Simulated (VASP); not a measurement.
The system is InAs.

```
In As
1.0
     0.13138    3.06379    3.06379
     3.06379    0.13138    3.06379
     3.06379    3.06379    0.13138
In As
1 1
Direct
  0.00370 0.00370 0.00370
  0.24630 0.24630 0.24630
```

This cell differs from its parent crystal: epitaxial 111 strain -4.0%.

Base run:

| Property | Result |
| --- | --- |
| Program | VASP 6.6.1 |
| Functional | PBE |
| Potentials or basis | VASP PAW PBE potentials, release 64 (In_d, As) |
| Cutoff | 520 eV |
| k mesh | 8 × 8 × 8 |
| Occupations | fermi-dirac, width 0.02 eV |
| Spin | no spin polarisation |

Its results: band gap on the k mesh zero (filled and empty bands touch); pressure 5.8 GPa.

Q: The run is repeated on the same cell with these changes: functional from PBE to r2SCAN. What comes out?

A: Band gap on the k mesh 0.11 eV; pressure 3.7 GPa.

Caveats: the cell stands under pressure; spin-orbit coupling is left out, which moves the levels of the heavy elements; semilocal functionals underestimate gaps, so a narrow gap can read as zero (at least some runs); the PAW data sets were made with another functional, which shifts forces and pressure a little (at least some runs).

Wall-clock times with 2 atoms in the input: PBE single point, 46 s; r2SCAN single point, 2.4 min. They ran on one MPI rank of Intel Xeon 8259CL. Launch command: `mpirun -np 1 vasp_std > vasp.out`. The times give a sense of scale, and aren't a controlled comparison. The hosts were shared with other jobs.
